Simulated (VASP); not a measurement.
Here is a VASP 6.6.1 calculation.

Contents of INCAR:

```
ALGO     = Normal         # electronic algorithm
EDIFF    = 1E-7           # SCF threshold, eV
EDIFFG   = -0.04          # ionic threshold
ENCUT    = 500            # plane-wave cutoff, eV
GGA      = PE             # functional
GGA_COMPAT= F            
IBRION   = 2              # ionic algorithm
ISIF     = 3              # what is computed and relaxed
ISMEAR   = 0              # smearing method
LASPH    = T              # aspherical terms in the spheres
LCHARG   = F              # write CHGCAR
LREAL    = F              # projectors in reciprocal space
LWAVE    = F              # write WAVECAR
NELM     = 120            # most SCF steps
NELMIN   = 4            
NSW      = 90             # ionic steps
PREC     = Accurate       # precision mode
SIGMA    = 0.1            # smearing width, eV
```

File KPOINTS:

```
k-points
0
Gamma
  6 6 4
```

Contents of POSCAR:

```
ScSb2P3
1.0
    5.7273710062      0.0000000000      0.0000000000
   -2.8636855031      4.9600487883      0.0000000000
    0.0000000000      0.0000000000      4.6588941156
Sc Sb P
1 2 3
Direct
    0.0000000000      0.0000000000      0.0000000000
    0.6666666667      0.3333333333      0.0000000000
    0.3333333333      0.6666666667      0.0000000000
    0.5000000000      0.0000000000      0.5000000000
    0.5000000000      0.5000000000      0.5000000000
    0.0000000000      0.5000000000      0.5000000000
```

Potentials or basis: VASP PAW PBE potentials, release 64 (Sc_sv, Sb, P).

Command:

```bash
$ cat potpaw_PBE.64/Sc_sv/POTCAR potpaw_PBE.64/Sb/POTCAR potpaw_PBE.64/P/POTCAR > POTCAR
$ mpirun -np 1 vasp_std > vasp.out
```

Problem. What does it give for the relaxed volume?

Solution. 21.66 Å³/atom.

Problem. What does it give for the band gap on the k mesh?

Solution. Zero (bands 18 and 19 overlap by 0.85 eV).

Final structure:
```yaml
crystal:
  lattice:
    - [5.30053, 0.00000, 0.00000]
    - [-2.65027, 4.59040, 0.00000]
    - [0.00000, 0.00000, 5.34120]
  atoms:
    - { symbol: Sc, position: [0.00000, 0.00000, 0.00000] }
    - { symbol: Sb, position: [0.66667, 0.33333, 0.00000] }
    - { symbol: Sb, position: [0.33333, 0.66667, 0.00000] }
    - { symbol: P, position: [0.50000, 0.00000, 0.50000] }
    - { symbol: P, position: [0.50000, 0.50000, 0.50000] }
    - { symbol: P, position: [0.00000, 0.50000, 0.50000] }
```

Caveat: spin-orbit coupling is left out, which moves the levels of the heavy elements.

The PBE cell relaxation behind this (6 atoms in its input) took 9.2 min of wall time on one MPI rank of AMD EPYC 9R45 (Zen 5). The host was shared with other jobs, which can slow a run.
